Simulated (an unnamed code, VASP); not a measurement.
**One calculation of SiGe5C6, two programs**

Contents of INCAR:

```
SYSTEM = SiGe5C6
ALGO = Normal
EDIFF = 1E-7
EDIFFG = -0.04
ENCUT = 600
GGA = PE
GGA_COMPAT = .FALSE.
IBRION = 2
ISIF = 3
ISMEAR = 0
LASPH = .TRUE.
LCHARG = .FALSE.
LREAL = .FALSE.
LWAVE = .FALSE.
NELM = 120
NELMIN = 4
NSW = 90
PREC = Accurate
SIGMA = 0.1
```

File KPOINTS:

```
k-points
0
G
  6 6 1
  0 0 0
```

POSCAR

```
SiGe5C6
1.0
    3.5359877800      0.0000000000      0.0000000000
   -1.7679938900      3.0622552400      0.0000000000
    0.0000000000      0.0000000000     17.4086567500
Si Ge C
1 5 6
Direct
    0.6666666700      0.3333333300      0.5000000000
    0.3333333300      0.6666666700      0.0000000000
    0.3333333300      0.6666666700      0.3333333300
    0.3333333300      0.6666666700      0.6666666700
    0.6666666700      0.3333333300      0.1666666700
    0.6666666700      0.3333333300      0.8333333300
    0.3333333300      0.6666666700      0.1283333300
    0.3333333300      0.6666666700      0.4616666600
    0.3333333300      0.6666666700      0.7950000000
    0.6666666700      0.3333333300      0.2950000000
    0.6666666700      0.3333333300      0.6283333300
    0.6666666700      0.3333333300      0.9616666600
```

Input for the unnamed code:

```yaml
crystal:
  lattice:
    - [3.53598778, 0.0, 0.0]
    - [-1.76799389, 3.06225524, 0.0]
    - [0.0, 0.0, 17.40865675]
  atoms:
    - { symbol: Si, position: [0.66666667, 0.33333333, 0.5] }
    - { symbol: Ge, position: [0.33333333, 0.66666667, 0.0] }
    - { symbol: Ge, position: [0.33333333, 0.66666667, 0.33333333] }
    - { symbol: Ge, position: [0.33333333, 0.66666667, 0.66666667] }
    - { symbol: Ge, position: [0.66666667, 0.33333333, 0.16666667] }
    - { symbol: Ge, position: [0.66666667, 0.33333333, 0.83333333] }
    - { symbol: C, position: [0.33333333, 0.66666667, 0.12833333] }
    - { symbol: C, position: [0.33333333, 0.66666667, 0.46166666] }
    - { symbol: C, position: [0.33333333, 0.66666667, 0.795] }
    - { symbol: C, position: [0.66666667, 0.33333333, 0.295] }
    - { symbol: C, position: [0.66666667, 0.33333333, 0.62833333] }
    - { symbol: C, position: [0.66666667, 0.33333333, 0.96166666] }
basis:
  ecutwfc: 420
kpoints:
  mp_grid: { grid: [6, 6, 1] }
hamiltonian:
  xc: pbe
scf:
  occupations: { method: gaussian, width: 0.1 }
  lower_state_search: "off"
output:
  forces: true
  stress: true
  eigenvalues: true
relax:
  adjacent_minimum: "off"
  f_tol: 0.04
  max_steps: 70
  cell: { stress_tol: 0.4 }
```

Alike in both runs: task relaxation of cell and atoms; functional PBE; k mesh 6 × 6 × 1; occupations gaussian, width 0.1 eV; no spin polarisation.

```csv
,VASP,unnamed code
version,VASP 6.6.1,unnamed code
potentials or method,"VASP PAW PBE potentials, release 64 (Si, Ge_d, C)","scalar-relativistic, plane waves, PAW"
plane-wave cutoff (eV),600,420
valence electrons in the cell,98,98
```

VASP gave:

| Item | Value |
| --- | --- |
| gap on the k mesh at the Fermi level, each at its own relaxed structure (eV) | 2.14 |
| relaxed volume (Å³/atom) | 11.89 |
| relaxed length of the cell vector where the two differ most in proportion (Å) | 3.219 |

Question: Which values does the unnamed code return?

Answer: gap on the k mesh at the Fermi level, each at its own relaxed structure (eV): 2.14; relaxed volume (Å³/atom): 11.93; relaxed length of the cell vector where the two differ most in proportion (Å): 3.223.

Noted on VASP's run: the volume moved by over 15 %.

Cost of the runs:

|  | unnamed code | VASP |
| --- | --- | --- |
| wall time | 52 s | not given |
| run on | 1 thread | 1 core |
| processor | Arm Neoverse V1 | virtual AMD Turin |
| launch command | `dft run input.yaml --threads 1 --pin off --max-ram 2560MiB --backend cpu --events-out ev --progress --plain --runs-dir out` | `mpirun -np 1 vasp_std > vasp.out` |

Each time is that of a single run on a shared host, so it is rough. The unnamed code's time covers its whole relaxation, of 6 steps. The unnamed code was a development build. These times show the scale of the cost.
